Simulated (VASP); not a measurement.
The system is Al2Pt.

```
Al Pt
1.0
     4.24644    0.00000    0.00000
    -2.12322    3.67752    0.00000
     0.00000    0.00000    6.80830
Al Pt
4 2
Direct
  0.00000 0.00000 0.50000
  0.37358 0.00000 0.50000
  0.00000 0.37358 0.50000
  0.62642 0.62642 0.50000
  0.00000 0.00000 0.77862
  0.00000 0.00000 0.22138
```

The cell was generated, and may not be a known phase.

```yaml
Program: VASP 6.6.1
Task: relaxation of cell and atoms
Functional: PBE
Potentials_or_basis: VASP PAW PBE potentials, release 64 (Al, Pt)
Cutoff: 500 eV
k_mesh: 4 × 4 × 3
Occupations: gaussian, width 0.2 eV
Spin: no spin polarisation
```

At the start: pressure 98.2 GPa; volume 17.72 Å³/atom.

Problem. How do energy, volume and symmetry change on relaxing?

Solution. Over 16 steps the energy falls by 4733.5 meV/atom and the volume is 28.80 Å³/atom (+62.5 %); space group P-62m (No. 189, to 0.1 Å) before, P6/mmm (No. 191, to 0.1 Å).

Step by step:
```csv
step,energy change (eV),largest force (eV/Å),pressure (GPa),volume (Å³)
1,0.0000,23.4666,98.19,106.32
2,-20.6860,1.1319,-4.28,370.90
3,-21.8176,1.1385,-4.16,339.84
4,-22.6727,1.0911,-4.24,316.00
5,-27.2343,1.1791,-3.37,193.08
6,-26.6445,0.6545,11.74,145.56
7,-27.5142,1.0789,-1.44,179.52
8,-27.6165,0.8795,0.93,169.07
9,-27.6111,0.9382,0.26,171.57
10,-28.3094,0.7142,0.47,173.91
11,-28.3197,0.4948,0.25,173.76
12,-28.3536,0.3587,-0.21,174.83
13,-28.3615,0.3464,-0.51,175.65
14,-28.3852,0.2253,-0.13,174.06
15,-28.3938,0.0823,0.35,172.31
16,-28.4007,0.0463,0.01,172.79
```

Final structure:
```xyz
6
Lattice="5.3246 0.0000 0.0000 -2.6623 4.6113 0.0000 0.0000 0.0000 7.0371" Properties=species:S:1:pos:R:3 pbc="T T T"
Al    0.0000    0.0000    3.5186
Al    2.6516    0.0000    3.5186
Al    3.9988    2.2963    3.5186
Al    1.3365    2.3149    3.5186
Pt    0.0000    0.0000    5.7574
Pt    0.0000    0.0000    1.2797
```

Caveat: the k points lie up to 0.34 Å⁻¹ apart in the final cell, too coarse for converged energies and pressures of a metal; the volume moved by over 15 % at a fixed basis, so the end points are rough; the relaxation stopped at a loose force limit of 0.08 eV/Å, so its end isn't a converged minimum.

The PBE cell relaxation behind this (6 atoms in its input) took 4.6 min of wall time on one MPI rank of Intel Xeon 8259CL. The command was `mpirun -np 1 vasp_std > vasp.out`. The host was shared with other jobs.
